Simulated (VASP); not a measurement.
# Mn: single point with PBE

Mn:

```xyz
2
Lattice="0.0000 2.4591 2.4591 2.4591 0.0000 2.4591 2.4591 2.4591 0.0000" Properties=species:S:1:pos:R:3 pbc="T T T"
Mn    0.0000    0.0000    0.0000
Mn    1.2296    1.2296    1.2296
```

This isn't the form of Mn at room conditions, which is a 58-atom cubic cell.

```json
{
  "Program": "VASP 6.6.1",
  "Task": "single point",
  "Functional": "PBE",
  "Potentials or basis": "VASP PAW PBE potentials, release 64 (Mn_pv)",
  "Cutoff": "520 eV",
  "k mesh": "13 × 13 × 13",
  "Occupations": "fermi-dirac, width 0.05 eV",
  "Spin": "collinear spin, ferromagnetic start",
  "Starting moments": "[4.0, 4.0] μB",
  "Dipole correction": "no",
  "Further INCAR settings": "ALGO = Normal; EDIFF = 1e-06; NBANDS = 24"
}
```

The pressure is 3.7 GPa, the band gap on the k mesh is zero (filled and empty bands overlap) and the net moment is 0.00 μB per cell. The valence electrons inside the program's atomic spheres are Mn 12.09.

Levels at points of the mesh, in eV from the Fermi level:
Spin up:
```tsv
k point	band 11	band 12	band 13	band 14	band 15	band 16
(0.00, 0.00, 0.00)	-1.73	-1.73	0.45	0.45	0.45	2.32
```
Spin down:
```
           k point  band 10  band 11  band 12  band 13  band 14  band 15  band 16  band 17
(0.00, 0.00, 0.00)    -1.73    -1.73    -1.73     0.44     0.44     0.44     2.32     2.32
```

Run time: 98 s on 1 thread of AMD EPYC 7R43 64-Core Processor (Zen 3) (shared host), peak memory 0.19 GiB.

Caveat: the cell stands under pressure; the moments typed at the start vanished in this run.
